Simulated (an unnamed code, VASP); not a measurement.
## MgZn3Se3S: VASP beside the unnamed code

```
Mg Zn Se S
1.0
     4.04921    0.00000    0.00000
    -2.02460    3.50672    0.00000
     0.00000    0.00000   13.23592
Mg Zn Se S
1 3 3 1
Cartesian
  2.0246 1.1689 3.1835
  2.0246 1.1689 9.9587
  0.0000 2.3378 0.0566
  0.0000 2.3378 6.6405
  0.0000 2.3378 9.1304
  2.0246 1.1689 12.4508
  2.0246 1.1689 5.7971
  0.0000 2.3378 2.4172
```

Alike in both runs: task single point; functional PBEsol; k mesh 12 × 12 × 2; occupations gaussian, width 0.02 eV; no spin polarisation.

```csv
,VASP,unnamed code
version,VASP 6.6.1,unnamed code
potentials or method,"VASP PAW PBE potentials, release 64 (Mg, Zn, Se, S)","scalar-relativistic, plane waves, PAW"
plane-wave cutoff (eV),600,420
valence electrons in the cell,62,100
```

|  | VASP | unnamed code | unnamed code less VASP |
| --- | --- | --- | --- |
| gap on the k mesh at the Fermi level (eV) | 1.38 | 1.38 | -0.001 |
| least direct gap on the mesh (eV) | 1.38 | 1.38 | -0.001 |
| pressure (GPa) | -2.5 | -2.6 | -0.12 |
| rms of the force components (eV/Å) | 0.036 | 0.042 | +0.0058 |

VASP's potentials were made for PBE, not for PBEsol. Atom by atom the forces differ by 0.006 eV/Å (rms over components). VASP's potentials hold 62 valence electrons a cell and the unnamed code's 100, so a difference there can come from the potentials and not from the codes.

Run times:

|  | VASP | unnamed code |
| --- | --- | --- |
| wall time | not given | 5.2 min |
| run on | 1 core | 1 thread |
| processor | virtual AMD Turin | Intel Xeon at 2.7 GHz |
| launch command | `mpirun -np 1 vasp_std > vasp.out` | `dft run input.yaml --threads 1 --pin off --max-ram 2560MiB --backend cpu --events-out ev --progress --plain --runs-dir out` |

Each run was timed once on a shared host, so it is rough. A run may also have computed things that aren't shown. The unnamed code was a development build. These times show the scale of the cost.
